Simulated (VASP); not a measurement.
A run of VASP 6.6.1:

The input INCAR:

```
SYSTEM = HgTe
  PREC = Accurate
  ENCUT = 500
  EDIFF = 1E-6
  ISMEAR = -1
  SIGMA = 0.05
  LREAL = .FALSE.
  LASPH = .TRUE.
  NELM = 120
  ALGO = Normal
  ISIF = 2
  LWAVE = .FALSE.
  LCHARG = .FALSE.
  GGA = B5
  ALDAX = 1.0
  AGGAX = 1.0
  AGGAC = 1.0
  ALDAC = 0.0
  NBANDS = 16
  GGA_COMPAT = .FALSE.
```

File KPOINTS:

```
Automatic mesh
0
G
  8 8 8
  0 0 0
```

File POSCAR:

```
HgTe
1.0
   -3.0456030000      3.0456030000      1.5594100000
    3.0456030000     -3.0456030000      1.5594100000
    3.0456030000      3.0456030000     -1.5594100000
Hg Te
1 1
Direct
    0.2500000000      0.7500000000      0.5000000000
    0.0000000000      0.0000000000      0.0000000000
```

Potentials or basis: VASP PAW PBE potentials, release 64 (Hg, Te).

The run is started by

```bash
$ cat potpaw_PBE.64/Hg/POTCAR potpaw_PBE.64/Te/POTCAR > POTCAR
$ mpirun -np 1 vasp_std > vasp.out
```

Hardware: 1 thread of Intel Xeon 8481C, on a shared host.

Problem. How long does it take, and how much memory?

Solution. Wall time 67 s on 1 thread of Intel Xeon 8481C, with other jobs on the host, peak memory 0.23 GiB. Counts: scf iterations 12, k points 59.
